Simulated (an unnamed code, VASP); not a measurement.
One calculation of Fe2I, two programs

```xyz
3
Lattice="4.0973 0.0000 0.0000 -2.0487 3.5484 0.0000 0.0000 0.0000 3.8011" Properties=species:S:1:pos:R:3 pbc="T T T"
Fe    0.0000    2.3656    1.9005
Fe    2.0487    1.1828    1.9005
I     0.0000    0.0000    0.0000
```

Alike in both runs: functional PBE; k mesh 12 × 12 × 12; occupations gaussian, width 0.1 eV; collinear spin.

The unnamed code relaxed the structure, and its values are those at the end. VASP's run is a single point on that final structure, the one shown.

|  | VASP | unnamed code |
| --- | --- | --- |
| version | VASP 6.6.1 | unnamed code |
| potentials or method | VASP PAW PBE potentials, release 64 (Fe, I) | scalar-relativistic, plane waves, PAW |
| plane-wave cutoff (eV) | 520 | 420 |
| valence electrons in the cell | 23 | 49 |

|  | VASP | unnamed code | unnamed code less VASP |
| --- | --- | --- | --- |
| gap on the k mesh at the Fermi level (eV) | none | none | - |
| pressure (GPa) | -0.1 | 0.0 | +0.13 |
| net moment per atom (μB) | 1.76 | 1.76 | +0.001 |
| size of the moment on the site where the two differ most (μB) | 2.54 | 2.51 | -0.029 |

Site moments also hang on the region over which each program counts them. A gap of «none» marks a metal or a gap that the smearing closes. VASP's potentials hold 23 valence electrons a cell and the unnamed code's 49, so a difference there can come from the potentials and not from the codes.

Spin-orbit coupling is off throughout.

Cost of the runs:

|  | unnamed code | VASP |
| --- | --- | --- |
| wall time | 230 s | not given |
| run on | 1 thread | 1 core |
| processor | Intel Xeon Platinum 8488C (Sapphire Rapids) | Intel Xeon 6975P-C (Granite Rapids) |
| launch command | `dft run input.yaml --threads 1 --pin off --max-ram 2560MiB --backend cpu --events-out ev --progress --plain --runs-dir out` | `mpirun -np 1 vasp_std > vasp.out` |

Each run was timed once on a host shared with other jobs, which can slow it. The unnamed code's time covers its whole relaxation, of 7 steps. The unnamed code was a development build.
